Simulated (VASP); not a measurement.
# Nb (P6_3/mmc) in VASP: notebook

Nb is run at these levels: LDA; tasks: relaxation of cell and atoms.

Everything below comes from runs of VASP 6.6.1. Logs are shortened: lines on timing, memory, paths and dates and some standing lists are left out, and cuts for length are marked.

### Step 1. The cell of the first run

Symmetry: P6_3/mmc, No. 194, hexagonal system. Conventional cell: a = 2.806 Å, b = 2.806 Å, c = 5.143 Å, α = 90.00°, β = 90.00°, γ = 120.00°. Within 3.7 Å of Nb (site symmetry -6m2) lie 12 Nb at 2.81 to 3.04 Å.

This isn't the form of Nb at room conditions, which is bcc.

### Step 2. Relaxation of cell and atoms, LDA, target pressure 1.1 GPa, at which the enthalpy is minimised

The input, INCAR:

```
ALGO = Normal
EDIFF = 1E-6
EDIFFG = -0.005
ENCUT = 600
GGA = CA
IBRION = 2
ISIF = 3
ISMEAR = -1
LASPH = True
LCHARG = False
LREAL = False
LWAVE = False
NELM = 100
NSW = 32
PREC = Accurate
PSTRESS = 11.0
SIGMA = 0.05
```

The input, KPOINTS:

```
k-points
0
Gamma
  15 15 8
```

The input, POSCAR:

```
Nb
1.0
    2.8057087663      0.0000000000      0.0000000000
   -1.4028543832      2.4298150672      0.0000000000
    0.0000000000      0.0000000000      5.1431581204
Nb
2
Direct
    0.3333333333      0.6666666667      0.2500000000
    0.6666666667      0.3333333333      0.7500000000
```

Potentials or basis: VASP PAW LDA potentials, release 64 (Nb_sv).

Launch:

```sh
> cat potpaw_LDA.64/Nb_sv/POTCAR > POTCAR
> mpirun -np 1 vasp_std > vasp.out
```

OUTCAR:

```text
EDIFF = 1E-6
   EDIFFG = -0.005
   ENCUT = 600
   GGA = CA
   IBRION = 2
   ISIF = 3
   ISMEAR = -1
   LASPH = True
   LREAL = False
   NELM = 100
   NSW = 32
   PREC = Accurate
   PSTRESS = 11.0

 ion  position               nearest neighbor table
   1  0.333  0.667  0.250-   2 3.04   2 3.04   2 3.04   2 3.04   2 3.04   2 3.04
   2  0.667  0.333  0.750-   1 3.04   1 3.04   1 3.04   1 3.04   1 3.04   1 3.04

  LATTYP: Found a hexagonal cell.
 ALAT       =     2.8057087663
 C/A-ratio  =     1.8331047692

  Lattice vectors:

 A1 = (   2.8057087663,   0.0000000000,   0.0000000000)
 A2 = (  -1.4028543832,   2.4298150672,   0.0000000000)
 A3 = (   0.0000000000,   0.0000000000,   5.1431581204)

Analysis of symmetry for initial positions (statically):
=====================================================================
 Subroutine PRICEL returns:
 Original cell was already a primitive cell.

 Routine SETGRP: Setting up the symmetry group for a
 hexagonal supercell.

 Subroutine GETGRP returns: Found 24 space group operations
 (whereof 12 operations were pure point group operations)
 out of a pool of 24 trial point group operations.

The static configuration has the point symmetry D_3d.
 The point group associated with its full space group is D_6h.

Analysis of symmetry for dynamics (positions and initial velocities):
=====================================================================
 Subroutine PRICEL returns:
 Original cell was already a primitive cell.

 Routine SETGRP: Setting up the symmetry group for a
 hexagonal supercell.

 Subroutine GETGRP returns: Found 24 space group operations
 (whereof 12 operations were pure point group operations)
 out of a pool of 24 trial point group operations.

The dynamic configuration has the point symmetry D_3d.
 The point group associated with its full space group is D_6h.

 Subroutine INISYM returns: Found 24 space group operations
 (whereof 12 operations are pure point group operations),
 and found     1 'primitive' translations

----------------------------------------------------------------------------------------

                                     Primitive cell

  volume of cell :      35.0627

  direct lattice vectors                    reciprocal lattice vectors
     2.805708766  0.000000000  0.000000000     0.356416180  0.205776977  0.000000000
    -1.402854383  2.429815067  0.000000000     0.000000000  0.411553955  0.000000000
     0.000000000  0.000000000  5.143158120     0.000000000  0.000000000  0.194433066

  length of vectors
     2.805708766  2.805708766  5.143158120     0.411553955  0.411553955  0.194433066

  position of ions in fractional coordinates (direct lattice)
     0.333333333  0.666666667  0.250000000
     0.666666667  0.333333333  0.750000000

  ion indices of the primitive-cell ions
   primitive index   ion index
                 1           1
                 2           2

----------------------------------------------------------------------------------------

 KPOINTS: k-points

Automatic generation of k-mesh.
 Grid dimensions read from file:
 generate k-points for:   15   15    8

 Generating k-lattice:

  Cartesian coordinates                     Fractional coordinates (reciprocal lattice)
     0.023761079  0.013718465  0.000000000     0.066666667  0.000000000  0.000000000
     0.000000000  0.027436930  0.000000000     0.000000000  0.066666667  0.000000000
     0.000000000  0.000000000  0.024304133     0.000000000  0.000000000  0.125000000

  Length of vectors
     0.027436930  0.027436930  0.024304133

  Shift w.r.t. Gamma in fractional coordinates (k-lattice)
     0.000000000  0.000000000  0.000000000

 Subroutine IBZKPT returns following result:
 ===========================================

 Found    135 irreducible k-points:

 Following reciprocal coordinates:
            Coordinates               Weight
  0.000000  0.000000  0.000000      1.000000
  0.066667 -0.000000  0.000000      6.000000
  0.133333 -0.000000  0.000000      6.000000
  0.200000 -0.000000  0.000000      6.000000
  0.266667 -0.000000  0.000000      6.000000
  0.333333 -0.000000  0.000000      6.000000
[... 16 lines left out ...]
  0.333333  0.200000  0.000000     12.000000
  0.400000  0.200000  0.000000      6.000000
 [... further k-points ...]
   k-points           NKPTS =    135   k-points in BZ     NKDIM =    135   number of bands    NBANDS=     17
   number of dos      NEDOS =    301   number of ions     NIONS =      2
   total plane-waves  NPLWV =  24192
   dimension x,y,z NGX =    24 NGY =   24 NGZ =   42
   dimension x,y,z NGXF=    48 NGYF=   48 NGZF=   84
   ions per type =               2
   NGX,Y,Z   is equivalent  to a cutoff of  14.22, 14.22, 13.58 a.u.
   NGXF,Y,Z  is equivalent  to a cutoff of  28.44, 28.44, 27.15 a.u.
 SYSTEM =  unknown system
   PREC   = accura    normal or accurate (medium, high low for compatibility)
   ISTART =      0    job   : 0-new  1-cont  2-samecut
   ICHARG =      2    charge: 1-file 2-atom 10-const
   ISPIN  =      1    spin polarized calculation?
   LNONCOLLINEAR =      F non collinear calculations
   LSORBIT =      F    spin-orbit coupling
   LASPH  =      T    aspherical Exc in radial PAW
   ENCUT  =  600.0 eV  44.10 Ry    6.64 a.u.   5.60  5.60 10.27*2*pi/ulx,y,z
   NELM   =    100;   NELMIN=  2; NELMDL= -5     # of ELM steps
   EDIFF  = 0.1E-05   stopping-criterion for ELM
   LREAL  =      F    real-space projection
   EDIFFG = -.5E-02   stopping-criterion for IOM
   NSW    =     32    number of steps for IOM
   IBRION =      2    ionic relax: 0-MD 1-quasi-New 2-CG
   NFREE  =      1    steps in history (QN), initial steepest desc. (CG)
   ISIF   =      3    stress and relaxation
   ISYM   =      2    0-nonsym 1-usesym 2-fastsym
   POTIM  = 0.5000    time-step for ionic-motion
   TEBEG  =    0.0;   TEEND  =   0.0 temperature during run
   PSTRESS=   11.0 pullay stress
   NELECT =      26.0000    total number of electrons
   NUPDOWN=      -1.0000    fix difference up-down
   EMIN   =  10.00;   EMAX   =-10.00  energy-range for DOS
   EFERMI =   0.00;   METHOD = LEGACY
   ISMEAR =    -1;   SIGMA  =   0.05  broadening in eV -4-tet -1-fermi 0-gaus
   EFERMI_NEDOS =   21; number of points for ismear=-14 and -15
   IALGO  =     38    algorithm
   IMIX   =      4    mixing-type and parameters
     AMIX     =   0.40;   BMIX     =  1.00
     AMIX_MAG =   1.60;   BMIX_MAG =  1.00
  volume/ion in A,a.u.               =      17.53       118.31
  Fermi-wavevector in a.u.,A,eV,Ry     =   1.481781  2.800160 29.873975  2.195675
  Thomas-Fermi vector in A             =   2.595649
   LORBIT       =      0    0 simple, 1 ext, 2 COOP (PROOUT), +10 PAW based schemes
   GGA     = CA    functional components
   LHFCALC =     F    Hartree Fock is set to
   AEXX    =    0.0000 exact exchange contribution
   IVDW    =     0    specifies the selected vdW correction
   LEPSILON=     F    determine dielectric tensor
   LRPA    =     F    only Hartree local field effects (RPA)
 conjugate gradient relaxation of ions
 non-spin polarized calculation
  energy-cutoff  :      600.00
  volume of cell :       35.06
 maximum number of plane-waves:      1196
 NGX is ok and might be reduce to    24

--------------------------------------- Ionic step        1  -------------------------------------------

 number of electron      26.0000001 magnetization

 Free energy of the ion-electron system (eV)
  ---------------------------------------------------
  ext. energy  EPLUGINS =         0.00000000
  ---------------------------------------------------
  free energy    TOTEN  =       -21.88499273 eV

  energy without entropy =      -21.86374408  energy(sigma->0) =      -21.87436841

------------------------ aborting loop because EDIFF is reached ----------------------------------------

  FORCE on cell =-STRESS in cart. coord.  units (eV):
  Direction    XX          YY          ZZ          XY          YZ          ZX
  --------------------------------------------------------------------------------------
  -------------------------------------------------------------------------------------
  Total        0.2133363      0.2133363      0.2136343     -0.0000000      0.0000000     -0.0000000
  in kB        9.7483182      9.7483182      9.7619356     -0.0000000      0.0000000     -0.0000000
  external PRESSURE =      -1.2471426 kB  Pullay stress =      11.0000000 kB
[... 61 lines left out ...]
  enthalpy is  TOTEN    =       -21.6442227843 eV   P V=        0.2402535215

--------------------------------------- Ionic step        3  -------------------------------------------

 number of electron      26.0000001 magnetization

 Free energy of the ion-electron system (eV)
  ---------------------------------------------------
  ext. energy  EPLUGINS =         0.00000000
  ---------------------------------------------------
  free energy    TOTEN  =       -21.88487545 eV

  energy without entropy =      -21.86363366  energy(sigma->0) =      -21.87425455

 E-fermi :  11.7417     XC(G=0): -12.8401

 val. band max:       11.7184840459   @ k =   0.2667   0.2000   0.3750
 cond. band min:      11.7457599597   @ k =   0.3333   0.2000   0.1250
 fundamental gap:      0.0272759138
 Fermi energy:        11.7416710523

 k-point     1 :       0.0000    0.0000    0.0000
  band No.  band energies     occupation
      1     -42.6435      2.00000
      2     -42.4804      2.00000
      3     -19.3936      2.00000
      4     -18.2497      2.00000
      5     -17.9831      2.00000
      6     -17.9831      2.00000
[... 9 lines left out ...]
     16      12.5028      0.00000
     17      14.4717      0.00000
[... 443 lines left out ...]
      1     -42.2894      2.00000
      2     -42.2566      2.00000
      3     -19.4111      2.00000
      4     -19.2635      2.00000
      5     -18.7447      2.00000
      6     -18.6617      2.00000
[... 9 lines left out ...]
     16      15.3597      0.00000
     17      15.4070      0.00000

 [... further k-points ...]

------------------------ aborting loop because EDIFF is reached ----------------------------------------

  FORCE on cell =-STRESS in cart. coord.  units (eV):
  Direction    XX          YY          ZZ          XY          YZ          ZX
  --------------------------------------------------------------------------------------
  -------------------------------------------------------------------------------------
  Total        0.2479480      0.2479480      0.2443295     -0.0000000      0.0000000      0.0000000
  in kB       11.3356182     11.3356182     11.1701892     -0.0000000      0.0000000      0.0000000
  external PRESSURE =       0.2804752 kB  Pullay stress =      11.0000000 kB
[... 17 lines left out ...]
  FREE ENERGIE OF THE ION-ELECTRON SYSTEM (eV)
  ---------------------------------------------------
  free  energy   TOTEN  =       -21.8848754468 eV

  energy  without entropy=      -21.8636336559  energy(sigma->0) =      -21.87425455

  enthalpy is  TOTEN    =       -21.6442685655 eV   P V=        0.2406068813

 reached required accuracy - stopping structural energy minimisation
```

Run time: 97 s. Hardware: 1 thread of AMD EPYC 9R45 (Zen 5), shared host; peak memory 0.18 GiB.

Results:

```yaml
Free_energy: -21.8849 eV
Relaxed_volume: 17.52 Å³/atom
Relaxed_cell: a = 2.805 Å, b = 2.805 Å, c = 5.142 Å, α = 90.00°, β = 90.00°, γ = 120.00°
Space_group_after_relaxing_to_0.1_Å: P6_3/mmc (No. 194)
Energy_change_on_relaxing_the_run_minimises_the_enthalpy: +0.1 meV/atom
Ionic_steps: 3
Pressure_after_relaxing: 1.1 GPa
Band_gap_on_the_k_mesh: zero (bands 13 and 14 overlap by 3.07 eV)
```

The path:
```tsv
step	energy change (eV)	largest force (eV/Å)	pressure (GPa)	volume (Å³)
1	0.0000	0.0000	0.98	35.06
2	0.0005	0.0000	1.38	34.99
3	0.0001	0.0000	1.13	35.04
```

Final structure:
```yaml
crystal:
  lattice:
    - [2.80523, 0.00000, 0.00000]
    - [-1.40262, 2.42940, 0.00000]
    - [0.00000, 0.00000, 5.14230]
  atoms:
    - { symbol: Nb, position: [0.33333, 0.66667, 0.25000] }
    - { symbol: Nb, position: [0.66667, 0.33333, 0.75000] }
```

Levels at points of the mesh, in eV from the Fermi level:
| k point | band 10 | band 11 | band 12 | band 13 | band 14 | band 15 | band 16 | band 17 |
| --- | --- | --- | --- | --- | --- | --- | --- | --- |
| (0.00, 0.00, 0.00) | -4.07 | -1.14 | 0.29 | 0.29 | 0.68 | 0.76 | 0.76 | 2.73 |
| (0.00, 0.00, 0.50) | -4.67 | -1.33 | -1.33 | 0.35 | 0.35 | 0.35 | 0.35 | 3.91 |

Caveat: the cell is relaxed towards a set pressure, so the run minimises the enthalpy, not the energy.

### Step 3. Relaxation of cell and atoms, LDA, target pressure 1.1 GPa, at which the enthalpy is minimised

This run uses another cell than the first one, of 17.63 Å³/atom.

The input, INCAR:

```
SYSTEM = Nb
ALGO = Normal
EDIFF = 1E-6
EDIFFG = -0.005
ENCUT = 600
GGA = CA
IBRION = 2
ISIF = 3
ISMEAR = -1
LASPH = .TRUE.
LCHARG = .FALSE.
LREAL = .FALSE.
LWAVE = .FALSE.
NELM = 100
NSW = 60
PREC = Accurate
PSTRESS = 11.0
SIGMA = 0.05
```

The input, KPOINTS:

```
k-points
0
G
  15 15 8
  0 0 0
```

The input, POSCAR:

```
Nb
1.0
    2.9289761478      0.0000000000      0.0000000000
   -1.4644880739      2.5365677511      0.0000000000
    0.0000000000      0.0000000000      4.7449413594
Nb
2
Direct
    0.3333333333      0.6666666667      0.2500000000
    0.6666666667      0.3333333333      0.7500000000
```

Potentials or basis: VASP PAW LDA potentials, release 64 (Nb_sv).

Launch:

```sh
> cat potpaw_LDA.64/Nb_sv/POTCAR > POTCAR
> mpirun -np 1 vasp_std > vasp.out
```

It took 9 min on 1 thread of AMD EPYC 9R45 (Zen 5), shared host; peak memory 0.18 GiB.

Results (log left out):

- Free energy: -21.8848 eV
- Relaxed volume: 17.53 Å³/atom
- Relaxed cell: a = 2.806 Å, b = 2.806 Å, c = 5.142 Å, α = 90.00°, β = 90.00°, γ = 120.00°
- Space group after relaxing (to 0.1 Å): P6_3/mmc (No. 194)
- Energy change on relaxing (the run minimises the enthalpy): -66.1 meV/atom
- Ionic steps: 24
- Pressure after relaxing: 1.1 GPa
- Band gap on the k mesh: zero (bands 13 and 14 overlap by 3.07 eV)

Step by step:
```
step  energy change (eV)  largest force (eV/Å)  pressure (GPa)  volume (Å³)
   1              0.0000                0.0000           -0.11        35.25
   2             -0.0480                0.0000            3.68        34.56
   3              0.0684                0.0000           19.43        32.30
   4             -0.0770                0.0000            7.11        33.95
   5             -0.0756                0.0000            9.74        33.54
   6             -0.0783                0.0000            8.89        33.67
   7             -0.0901                0.0000            8.44        33.75
   8             -0.0992                0.0000            7.41        33.98
   9             -0.1008                0.0000            7.64        33.92
  10             -0.1136                0.0000            5.87        34.21
  11             -0.1323                0.0000            0.84        35.08
  12             -0.1320                0.0000            1.13        35.03
  13             -0.1321                0.0000            1.04        35.06
  14             -0.1321                0.0000            1.04        35.05
  15             -0.1320                0.0000            1.08        35.04
  16             -0.1318                0.0000            1.28        35.01
  17             -0.1319                0.0000            1.18        35.03
  18             -0.1320                0.0000            1.17        35.03
  19             -0.1320                0.0000            1.16        35.03
  20             -0.1320                0.0000            1.19        35.04
  21             -0.1320                0.0000            1.16        35.04
  22             -0.1320                0.0000            1.15        35.04
  23             -0.1320                0.0000            1.14        35.04
  24             -0.1321                0.0000            1.10        35.05
```

Final structure:
```
CELL_PARAMETERS angstrom
2.80561 0.00000 0.00000
-1.40281 2.42973 0.00000
0.00000 0.00000 5.14231
ATOMIC_POSITIONS crystal
Nb 0.33333 0.66667 0.25000
Nb 0.66667 0.33333 0.75000
```

Levels at points of the mesh, in eV from the Fermi level:
```csv
k point,band 11,band 12,band 13,band 14,band 15,band 16
"(0.00, 0.00, 0.00)",-1.14,0.29,0.29,0.68,0.76,0.76
"(0.00, 0.00, 0.50)",-1.33,-1.33,0.35,0.35,0.35,0.35
```

Caveat: the cell is relaxed towards a set pressure, so the run minimises the enthalpy, not the energy.

The gap in the log of VASP goes by the Fermi energy; the results here count the filled bands.